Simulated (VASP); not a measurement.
Input of a VASP 6.6.1 run:

The input INCAR:

```
ALGO = Normal ; EDIFF = 1E-6
ENCUT = 520 ; GGA = PE
ISIF = 2 ; ISMEAR = 0
LASPH = True ; LCHARG = False
LREAL = Auto ; LWAVE = False
NBANDS = 63 ; NELM = 60
PREC = Accurate ; SIGMA = 0.1
```

The input KPOINTS:

```
k-points
0
Gamma
  4 4 4
```

Contents of POSCAR:

```
Ca2ScGaC6N6
1.0
    0.0000000000      5.1860000000      5.1860000000
    5.1860000000      0.0000000000      5.1860000000
    5.1860000000      5.1860000000      0.0000000000
Ca Sc Ga C N
2 1 1 6 6
Direct
    0.2500000000      0.2500000000      0.2500000000
    0.7500000000      0.7500000000      0.7500000000
    0.5000000000      0.5000000000      0.5000000000
    0.0000000000      0.0000000000      0.0000000000
    0.8172001500      0.1827998500      0.1827998500
    0.1827998500      0.8172001500      0.1827998500
    0.1827998500      0.1827998500      0.8172001500
    0.1827998500      0.8172001500      0.8172001500
    0.8172001500      0.1827998500      0.8172001500
    0.8172001500      0.8172001500      0.1827998500
    0.7043964500      0.2956035500      0.2956035500
    0.2956035500      0.7043964500      0.2956035500
    0.2956035500      0.2956035500      0.7043964500
    0.2956035500      0.7043964500      0.7043964500
    0.7043964500      0.2956035500      0.7043964500
    0.7043964500      0.7043964500      0.2956035500
```

Potentials or basis: VASP PAW PBE potentials, release 64 (Ca_sv, Sc_sv, Ga_d, C, N).

Run with:

```bash
$ cat potpaw_PBE.64/Ca_sv/POTCAR potpaw_PBE.64/Sc_sv/POTCAR potpaw_PBE.64/Ga_d/POTCAR potpaw_PBE.64/C/POTCAR potpaw_PBE.64/N/POTCAR > POTCAR
$ mpirun -np 1 vasp_std > vasp.out
```

Problem. What does it give for the pressure?

Solution. 12.9 GPa.

Problem. Estimate the largest force.

Solution. 1.841 eV/Å.

Problem. Predict the band gap on the k mesh.

Solution. Zero (bands 49 and 50 overlap by 0.78 eV).

Forces on the atoms (eV/Å):
```
Ca   0.000  0.000  0.000
Ca   0.000  0.000  0.000
Sc   0.000  0.000  0.000
Ga   0.000  0.000  0.000
C    1.220  0.000  0.000
C    0.000  1.220  0.000
C    0.000  0.000  1.220
C   -1.220  0.000  0.000
C    0.000 -1.220  0.000
C    0.000  0.000 -1.220
N    1.841  0.000  0.000
N    0.000  1.841  0.000
N    0.000  0.000  1.841
N   -1.841  0.000  0.000
N    0.000 -1.841  0.000
N    0.000  0.000 -1.841
```

Caveat: the cell stands under pressure; forces of over 1 eV/Å act on the atoms, so gaps and moduli don't describe the material at rest.

Cost: a run of the PBE single point behind this (16 atoms in its input) took 3.7 min of wall time on one MPI rank of Intel Xeon 6975P-C (Granite Rapids). The host was shared, so the time is rough.
